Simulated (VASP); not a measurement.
Runs of VASP 6.6.1 on Ti. The structure is that of space group P6_3/mmc (No. 194), or close to it. The cells are those of the table. 

| task | cell | k mesh | cutoff (eV) | smearing | gap on the mesh (eV) | pressure (GPa) | relaxed volume (Å³/atom) |
| --- | --- | --- | --- | --- | --- | --- | --- |
| single point | a = 2.884, b = 2.884, c = 4.574 Å, angles 90.0, 90.0, 120.0°, 2 atoms | 18 × 18 × 10 | 520 | fermi-dirac 0.15 eV | none | -2.5 | - |
| single point | a = 2.950, b = 2.950, c = 4.686 Å, angles 90.0, 90.0, 120.0°, 2 atoms | 9 × 9 × 4 | 500 | gaussian 0.1 eV | none | -10.1 | - |
| single point | a = 2.845, b = 2.845, c = 4.518 Å, angles 90.0, 90.0, 120.0°, 2 atoms | 18 × 18 × 10 | 520 | fermi-dirac 0.15 eV | none | 1.1 | - |
| single point | a = 2.864, b = 2.864, c = 4.535 Å, angles 90.0, 90.0, 120.0°, 2 atoms | 18 × 18 × 10 | 520 | gaussian 0.1 eV | none | (b) | - |
| relaxation of cell and atoms | relaxed from a = 2.853, b = 2.853, c = 4.565 Å, angles 90.0, 90.0, 120.0°, 2 atoms | 18 × 18 × 10 | 600 | gaussian 0.1 eV | none | 0.0 | 16.08 |
| relaxation of cell and atoms | relaxed from a = 2.864, b = 2.864, c = 4.535 Å, angles 90.0, 90.0, 120.0°, 2 atoms | 18 × 18 × 10 | 600 | fermi-dirac 0.15 eV | none | 0.0 | (a) |
| relaxation of shape and atoms at fixed volume | relaxed from a = 2.846, b = 2.846, c = 4.515 Å, angles 90.0, 90.0, 120.0°, 2 atoms | 18 × 18 × 10 | 600 | fermi-dirac 0.15 eV | none | 2.4 | - |
| single point | a = 2.865, b = 2.865, c = 4.546 Å, angles 90.0, 90.0, 120.0°, 2 atoms | 18 × 18 × 10 | 520 | fermi-dirac 0.15 eV | none | 0.0 | - |

Alike in all rows: level LDA; potentials or basis VASP PAW LDA potentials, release 64 (Ti_sv); no spin polarisation.

**Question.** Estimate the missing entries.

**Answer.** (a) 16.14; (b) -0.2.

Caveats: the cell stands under tension (at least some runs).

A gap of «none» marks levels without a gap at the run's occupations.

Wall-clock times with 2 atoms in the input: LDA single point (5 runs), 32 s to 6.8 min each; LDA cell relaxation (3 runs), 6.4 to 35 min each. They ran on one MPI rank of Intel Xeon 6975P-C (Granite Rapids) or Intel Xeon 8481C. Launch command: `mpirun -np 1 vasp_std > vasp.out`. Each time covers all that its run computed. The hosts were shared with other jobs, which can slow a run.
